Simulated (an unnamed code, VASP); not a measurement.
# TiSi2: VASP beside the unnamed code

```xyz
6
Lattice="1.7649 -6.7603 0.0000 1.7649 6.7603 0.0000 0.0000 0.0000 3.5664" Properties=species:S:1:pos:R:3 pbc="T T T"
Ti    1.7649   -5.3645    2.6748
Ti    1.7649    5.3645    0.8916
Si    1.7649   -0.7880    2.6748
Si    1.7649    0.7880    0.8916
Si    1.7649    3.3850    2.6748
Si    1.7649   -3.3850    0.8916
```

Alike in both runs: functional r2SCAN; k mesh 10 × 10 × 10; occupations fermi-dirac, width 0.15 eV; no spin polarisation.

The unnamed code relaxed the structure, and its values are those at the end. VASP's run is a single point on that final structure, the one shown.

|  | VASP | unnamed code |
| --- | --- | --- |
| version | VASP 6.6.1 | unnamed code |
| potentials or method | VASP PAW PBE potentials, release 64 (Ti_sv, Si) | scalar-relativistic, plane waves, PAW |
| plane-wave cutoff (eV) | 520 | 500 |
| valence electrons in the cell | 40 | 40 |

|  | VASP | unnamed code | unnamed code less VASP |
| --- | --- | --- | --- |
| gap on the k mesh at the Fermi level (eV) | none | none | - |
| pressure (GPa) | 0.2 | 0.0 | -0.18 |
| rms of the force components (eV/Å) | 0.005 | 0.000 | -0.0045 |

VASP's potentials were made for PBE, not for r2SCAN. A gap of «none» marks a metal or a gap that the smearing closes.

Run times:

- unnamed code: 72 s of wall time on 4 threads of an Intel Xeon Platinum 8259CL (Skylake/Cascade Lake), started by `dft run input.yaml --threads 4 --pin off --max-ram 10240MiB --backend cpu --events-out ev --progress --plain --runs-dir out`.

Each time is that of a single run on a shared host, so it is rough. The unnamed code's time covers its whole relaxation, of 5 steps. The unnamed code was a development build.
